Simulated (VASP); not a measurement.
# GeH2 (Fm-3m) in VASP: notebook

The runs below take GeH2 through single point, relaxation of cell and atoms, with PBE.

All numbers are computed with VASP 6.6.1; they aren't measurements. Logs are shortened: lines on timing, memory, paths and dates and some standing lists are left out, and cuts for length are marked.

## Step 1: The cell of the first run

The structure is cubic, space group Fm-3m (No. 225). Conventional cell: a = 4.873 Å, b = 4.873 Å, c = 4.873 Å, α = 90.00°, β = 90.00°, γ = 90.00°. Ge (site symmetry m-3m) has 8 H at 2.11 Å within 2.8 Å. H (site symmetry -43m) has 4 Ge at 2.11 Å and 6 H at 2.44 Å within 2.8 Å.

## Step 2: Single point, PBE

INCAR

```
SYSTEM = GeH2
PREC = Accurate ; ENCUT = 520
EDIFF = 1E-6 ; ISMEAR = 0
SIGMA = 0.1 ; LREAL = .False.
LASPH = .True. ; NELM = 60
ALGO = Normal ; ISIF = 2
LWAVE = .False. ; LCHARG = .False.
GGA = PE ; NBANDS = 15
```

KPOINTS

```
regular mesh
0
Gamma
  8 8 8
  0 0 0
```

POSCAR

```
GeH2
1.0
    0.0000000000      2.4367108301      2.4367108301
    2.4367108301      0.0000000000      2.4367108301
    2.4367108301      2.4367108301      0.0000000000
Ge H
1 2
Direct
    0.0000000000      0.0000000000      0.0000000000
    0.7500000000      0.7500000000      0.7500000000
    0.2500000000      0.2500000000      0.2500000000
```

Potentials or basis: VASP PAW PBE potentials, release 64 (Ge_d, H).

Run with:

```
$ cat potpaw_PBE.64/Ge_d/POTCAR potpaw_PBE.64/H/POTCAR > POTCAR
$ mpirun -np 1 vasp_std > vasp.out
```

OUTCAR:

```text
SYSTEM = GeH2
   PREC = Accurate
   ENCUT = 520
   EDIFF = 1E-6
   ISMEAR = 0
   LREAL = .False.
   LASPH = .True.
   NELM = 60
   ISIF = 2
   GGA = PE

 ion  position               nearest neighbor table
   1  0.000  0.000  0.000-
   2  0.750  0.750  0.750-
   3  0.250  0.250  0.250-

  LATTYP: Found a face centered cubic cell.
 ALAT       =     4.8734216602

  Lattice vectors:

 A1 = (   0.0000000000,   2.4367108301,   2.4367108301)
 A2 = (   2.4367108301,   0.0000000000,   2.4367108301)
 A3 = (   2.4367108301,   2.4367108301,   0.0000000000)

Analysis of symmetry for initial positions (statically):
=====================================================================
 Subroutine PRICEL returns:
 Original cell was already a primitive cell.

 Routine SETGRP: Setting up the symmetry group for a
 face centered cubic supercell.

 Subroutine GETGRP returns: Found 48 space group operations
 (whereof 48 operations were pure point group operations)
 out of a pool of 48 trial point group operations.

The static configuration has the point symmetry O_h .

Analysis of symmetry for dynamics (positions and initial velocities):
=====================================================================
 Subroutine PRICEL returns:
 Original cell was already a primitive cell.

 Routine SETGRP: Setting up the symmetry group for a
 face centered cubic supercell.

 Subroutine GETGRP returns: Found 48 space group operations
 (whereof 48 operations were pure point group operations)
 out of a pool of 48 trial point group operations.

The dynamic configuration has the point symmetry O_h .

 Subroutine INISYM returns: Found 48 space group operations
 (whereof 48 operations are pure point group operations),
 and found     1 'primitive' translations

----------------------------------------------------------------------------------------

                                     Primitive cell

  volume of cell :      28.9362

  direct lattice vectors                    reciprocal lattice vectors
     0.000000000  2.436710830  2.436710830    -0.205194639  0.205194639  0.205194639
     2.436710830  0.000000000  2.436710830     0.205194639 -0.205194639  0.205194639
     2.436710830  2.436710830  0.000000000     0.205194639  0.205194639 -0.205194639

  length of vectors
     3.446029504  3.446029504  3.446029504     0.355407541  0.355407541  0.355407541

  position of ions in fractional coordinates (direct lattice)
     0.000000000  0.000000000  0.000000000
     0.750000000  0.750000000  0.750000000
     0.250000000  0.250000000  0.250000000

  ion indices of the primitive-cell ions
   primitive index   ion index
                 1           1
                 2           2
                 3           3

----------------------------------------------------------------------------------------

 KPOINTS: regular mesh

Automatic generation of k-mesh.
 Grid dimensions read from file:
 generate k-points for:    8    8    8

 Generating k-lattice:

  Cartesian coordinates                     Fractional coordinates (reciprocal lattice)
    -0.025649330  0.025649330  0.025649330     0.125000000  0.000000000  0.000000000
     0.025649330 -0.025649330  0.025649330     0.000000000  0.125000000  0.000000000
     0.025649330  0.025649330 -0.025649330     0.000000000  0.000000000  0.125000000

  Length of vectors
     0.044425943  0.044425943  0.044425943

  Shift w.r.t. Gamma in fractional coordinates (k-lattice)
     0.000000000  0.000000000  0.000000000

 Subroutine IBZKPT returns following result:
 ===========================================

 Found     29 irreducible k-points:

 Following reciprocal coordinates:
            Coordinates               Weight
  0.000000  0.000000  0.000000      1.000000
  0.125000  0.000000  0.000000      8.000000
  0.250000  0.000000  0.000000      8.000000
  0.375000  0.000000  0.000000      8.000000
  0.500000  0.000000  0.000000      4.000000
  0.125000  0.125000  0.000000      6.000000
[... 16 lines left out ...]
  0.500000  0.250000  0.125000     48.000000
 -0.375000  0.250000  0.125000     24.000000
 [... further k-points ...]
   k-points           NKPTS =     29   k-points in BZ     NKDIM =     29   number of bands    NBANDS=     15
   number of dos      NEDOS =    301   number of ions     NIONS =      3
   total plane-waves  NPLWV =  21952
   dimension x,y,z NGX =    28 NGY =   28 NGZ =   28
   dimension x,y,z NGXF=    56 NGYF=   56 NGZF=   56
   ions per type =               1   2
   NGX,Y,Z   is equivalent  to a cutoff of  13.51, 13.51, 13.51 a.u.
   NGXF,Y,Z  is equivalent  to a cutoff of  27.02, 27.02, 27.02 a.u.
 SYSTEM =  GeH2
   PREC   = accura    normal or accurate (medium, high low for compatibility)
   ISTART =      0    job   : 0-new  1-cont  2-samecut
   ICHARG =      2    charge: 1-file 2-atom 10-const
   ISPIN  =      1    spin polarized calculation?
   LNONCOLLINEAR =      F non collinear calculations
   LSORBIT =      F    spin-orbit coupling
   LASPH  =      T    aspherical Exc in radial PAW
   ENCUT  =  520.0 eV  38.22 Ry    6.18 a.u.   6.41  6.41  6.41*2*pi/ulx,y,z
   NELM   =     60;   NELMIN=  2; NELMDL= -5     # of ELM steps
   EDIFF  = 0.1E-05   stopping-criterion for ELM
   LREAL  =      F    real-space projection
   EDIFFG = 0.1E-04   stopping-criterion for IOM
   NSW    =      0    number of steps for IOM
   IBRION =     -1    ionic relax: 0-MD 1-quasi-New 2-CG
   NFREE  =      0    steps in history (QN), initial steepest desc. (CG)
   ISIF   =      2    stress and relaxation
   ISYM   =      2    0-nonsym 1-usesym 2-fastsym
   POTIM  = 0.5000    time-step for ionic-motion
   TEBEG  =    0.0;   TEEND  =   0.0 temperature during run
   PSTRESS=    0.0 pullay stress
   NELECT =      16.0000    total number of electrons
   NUPDOWN=      -1.0000    fix difference up-down
   EMIN   =  10.00;   EMAX   =-10.00  energy-range for DOS
   EFERMI =   0.00;   METHOD = LEGACY
   ISMEAR =     0;   SIGMA  =   0.10  broadening in eV -4-tet -1-fermi 0-gaus
   EFERMI_NEDOS =   21; number of points for ismear=-14 and -15
   IALGO  =     38    algorithm
   IMIX   =      4    mixing-type and parameters
     AMIX     =   0.40;   BMIX     =  1.00
     AMIX_MAG =   1.60;   BMIX_MAG =  1.00
  volume/ion in A,a.u.               =       9.65        65.09
  Fermi-wavevector in a.u.,A,eV,Ry     =   1.343695  2.539216 24.565555  1.805517
  Thomas-Fermi vector in A             =   2.471749
   LORBIT       =      0    0 simple, 1 ext, 2 COOP (PROOUT), +10 PAW based schemes
   GGA     = PE    functional components
   LHFCALC =     F    Hartree Fock is set to
   AEXX    =    0.0000 exact exchange contribution
   IVDW    =     0    specifies the selected vdW correction
   LEPSILON=     F    determine dielectric tensor
   LRPA    =     F    only Hartree local field effects (RPA)
 non-spin polarized calculation
 Gauss-broadening in eV      SIGMA  =   0.10
  energy-cutoff  :      520.00
  volume of cell :       28.94
 maximum number of plane-waves:       791
 NGX is ok and might be reduce to    28
   NGX = 13   NGY = 13   NGZ = 13

 number of electron      15.9999989 magnetization

 Free energy of the ion-electron system (eV)
  ---------------------------------------------------
  ext. energy  EPLUGINS =         0.00000000
  ---------------------------------------------------
  free energy    TOTEN  =        -9.39563820 eV

  energy without entropy =       -9.39290729  energy(sigma->0) =       -9.39427275

 E-fermi :   4.6548     XC(G=0): -10.3050

 val. band max:        4.2669504681   @ k =  -0.3750   0.3750   0.1250
 cond. band min:       4.7325270000   @ k =  -0.2500   0.3750   0.1250
 fundamental gap:      0.4655765319
 Fermi energy:         4.6547834018

 k-point     1 :       0.0000    0.0000    0.0000
  band No.  band energies     occupation
      1     -20.5031      2.00000
      2     -20.5031      2.00000
      3     -20.5031      2.00000
      4     -20.4865      2.00000
      5     -20.4865      2.00000
      6      -8.4845      2.00000
      7       4.8416      0.00826
      8       9.1297      0.00000
      9       9.1297      0.00000
     10       9.1297      0.00000
     11      10.4238      0.00000
     12      13.6168      0.00000
     13      13.6168      0.00000
     14      13.6168      0.00000
     15      17.8400      0.00000

 k-point     2 :       0.1250    0.0000    0.0000
  band No.  band energies     occupation
      1     -20.5038      2.00000
      2     -20.5010      2.00000
      3     -20.5010      2.00000
      4     -20.4864      2.00000
      5     -20.4864      2.00000
      6      -8.2059      2.00000
      7       4.1868      2.00000
      8       6.9362      0.00000
      9       8.7851      0.00000
     10       8.7851      0.00000
     11      11.2705      0.00000
     12      14.1854      0.00000
     13      14.1854      0.00000
     14      15.9362      0.00000
     15      16.8829      0.00000

 k-point     3 :       0.2500    0.0000    0.0000
  band No.  band energies     occupation
      1     -20.5053      2.00000
      2     -20.4985      2.00000
      3     -20.4985      2.00000
      4     -20.4833      2.00000
      5     -20.4833      2.00000
      6      -7.3781      2.00000
      7       1.7562      2.00000
      8       5.8068      0.00000
      9       8.1909      0.00000
     10       8.1909      0.00000
     11      11.0913      0.00000
     12      14.4037      0.00000
     13      14.4037      0.00000
     14      16.9267      0.00000
     15      17.9453      0.00000
[... 343 lines left out ...]
 k-point    23 :       0.5000    0.2500    0.1250
  band No.  band energies     occupation
      1     -20.5068      2.00000
      2     -20.4986      2.00000
      3     -20.4894      2.00000
      4     -20.4832      2.00000
      5     -20.4763      2.00000
      6      -5.3345      2.00000
      7      -0.4674      2.00000
      8       1.9910      2.00000
      9       5.8946      0.00000
     10       8.9897      0.00000
     11      10.5867      0.00000
     12      14.1926      0.00000
     13      16.8933      0.00000
     14      18.3715      0.00000
     15      20.5635      0.00000

 k-point    24 :      -0.3750    0.2500    0.1250
  band No.  band energies     occupation
      1     -20.5034      2.00000
      2     -20.5012      2.00000
      3     -20.4886      2.00000
      4     -20.4830      2.00000
      5     -20.4750      2.00000
      6      -4.1802      2.00000
      7      -2.0996      2.00000
      8       1.8582      2.00000
      9       5.5481      0.00000
     10       9.6521      0.00000
     11       9.7947      0.00000
     12      15.5718      0.00000
     13      16.0860      0.00000
     14      19.4728      0.00000
     15      19.5447      0.00000

 [... further k-points ...]

------------------------ aborting loop because EDIFF is reached ----------------------------------------

  FORCE on cell =-STRESS in cart. coord.  units (eV):
  Direction    XX          YY          ZZ          XY          YZ          ZX
  --------------------------------------------------------------------------------------
  -------------------------------------------------------------------------------------
  Total        0.0361157      0.0361157      0.0361157     -0.0000000      0.0000000     -0.0000000
  in kB        1.9997018      1.9997018      1.9997018     -0.0000000      0.0000000     -0.0000000
  external PRESSURE =       1.9997018 kB  Pullay stress =       0.0000000 kB

 VOLUME and BASIS-vectors are now :
 -----------------------------------------------------------------------------
  energy-cutoff  :      520.00
  volume of cell :       28.94
      direct lattice vectors                 reciprocal lattice vectors
     0.000000000  2.436710830  2.436710830    -0.205194639  0.205194639  0.205194639
     2.436710830  0.000000000  2.436710830     0.205194639 -0.205194639  0.205194639
     2.436710830  2.436710830  0.000000000     0.205194639  0.205194639 -0.205194639

 POSITION                                       TOTAL-FORCE (eV/Angst)
 -----------------------------------------------------------------------------------
      0.00000      0.00000      0.00000         0.000000     -0.000000     -0.000000
      3.65507      3.65507      3.65507        -0.000000     -0.000000     -0.000000
      1.21836      1.21836      1.21836         0.000000      0.000000      0.000000
 -----------------------------------------------------------------------------------
    total drift:                               -0.000000     -0.000000      0.000000

  FREE ENERGIE OF THE ION-ELECTRON SYSTEM (eV)
  ---------------------------------------------------
  free  energy   TOTEN  =        -9.3956382031 eV

  energy  without entropy=       -9.3929072900  energy(sigma->0) =       -9.39427275
```

It took 19 s on 1 thread of Intel Xeon 8259CL, shared host; peak memory 0.16 GiB.

Results:

```
Free energy            : -9.3956 eV
Pressure               : 0.2 GPa
Band gap on the k mesh : zero (band 8 reaches 9.13 eV, above the bottom of band 9 at 3.46 eV)
```

Levels at points of the mesh, in eV from the Fermi level:
| k point | band 6 | band 7 | band 8 | band 9 | band 10 | band 11 |
| --- | --- | --- | --- | --- | --- | --- |
| (0.00, 0.00, 0.00) | -13.14 | 0.19 | 4.47 | 4.47 | 4.47 | 5.77 |
| (0.50, 0.00, 0.00) | -9.57 | -7.33 | 0.81 | 2.97 | 2.97 | 5.55 |
| (0.50, 0.50, 0.00) | -7.44 | -7.28 | -2.55 | 0.31 | 0.31 | 4.25 |

## Step 3: Relaxation of cell and atoms, PBE

This run uses another cell than the first one, of 5.82 Å³/atom, 0.603 times its volume.

INCAR

```
PREC = Accurate
ENCUT = 600
EDIFF = 1E-6
ISMEAR = 0
SIGMA = 0.1
LREAL = False
LASPH = True
NELM = 100
ALGO = Normal
ISIF = 3
LWAVE = False
LCHARG = False
GGA = PE
IBRION = 2
NSW = 80
EDIFFG = -0.05
```

KPOINTS

```
Automatic mesh
0
Gamma
  8 8 8
```

POSCAR

```
GeH2
1.0
    0.0000000000      2.0585653863      2.0585653863
    2.0585653863      0.0000000000      2.0585653863
    2.0585653863      2.0585653863      0.0000000000
Ge H
1 2
Direct
    0.0000000000      0.0000000000      0.0000000000
    0.7500000000      0.7500000000      0.7500000000
    0.2500000000      0.2500000000      0.2500000000
```

Potentials or basis: VASP PAW PBE potentials, release 64 (Ge_d, H).

Run with:

```
$ cat potpaw_PBE.64/Ge_d/POTCAR potpaw_PBE.64/H/POTCAR > POTCAR
$ mpirun -np 1 vasp_std > vasp.out
```

Wall time 30 s (1 thread of Intel Xeon 8259CL, shared host); peak memory 0.15 GiB.

It converged, with:

```
Free energy                            : -9.3721 eV
Relaxed volume                         : 9.63 Å³/atom
Relaxed cell                           : a = 3.445 Å, b = 3.445 Å, c = 3.445 Å, α = 60.00°, β = 60.00°, γ = 60.00°
Space group after relaxing (to 0.05 Å) : Fm-3m (No. 225)
Energy gained by relaxing              : 651.4 meV/atom
Ionic steps                            : 6
Pressure after relaxing                : -0.1 GPa
Band gap on the k mesh                 : zero (band 8 reaches 9.15 eV, above the bottom of band 9 at 3.47 eV)
```

The path:
```
step  energy change (eV)  largest force (eV/Å)  pressure (GPa)  volume (Å³)
   1              0.0000                0.0000           83.37        17.45
   2             -1.8946                0.0000            8.04        26.26
   3             -1.9491                0.0000            2.97        28.00
   4             -1.9021                0.0000           -5.34        31.71
   5             -1.9532                0.0000           -0.90        29.19
   6             -1.9543                0.0000           -0.10        28.90
```

Final structure:
```yaml
crystal:
  lattice:
    - [0.00000, 2.43570, 2.43570]
    - [2.43570, 0.00000, 2.43570]
    - [2.43570, 2.43570, 0.00000]
  atoms:
    - { symbol: Ge, position: [0.00000, 0.00000, 0.00000] }
    - { symbol: H, position: [0.75000, 0.75000, 0.75000] }
    - { symbol: H, position: [0.25000, 0.25000, 0.25000] }
```

Levels at points of the mesh, in eV from the Fermi level:
```tsv
k point	band 4	band 5	band 6	band 7	band 8	band 9	band 10	band 11	band 12
(0.00, 0.00, 0.00)	-25.14	-25.14	-13.15	0.19	4.48	4.48	4.48	5.79	8.97
(0.50, 0.00, 0.00)	-25.13	-25.13	-9.57	-7.34	0.82	2.97	2.97	5.56	8.69
(0.50, 0.50, 0.00)	-25.12	-25.12	-7.44	-7.28	-2.55	0.32	0.32	4.25	11.46
```

Caveat: the volume moved by over 15 % at a fixed basis, so the end points are rough.
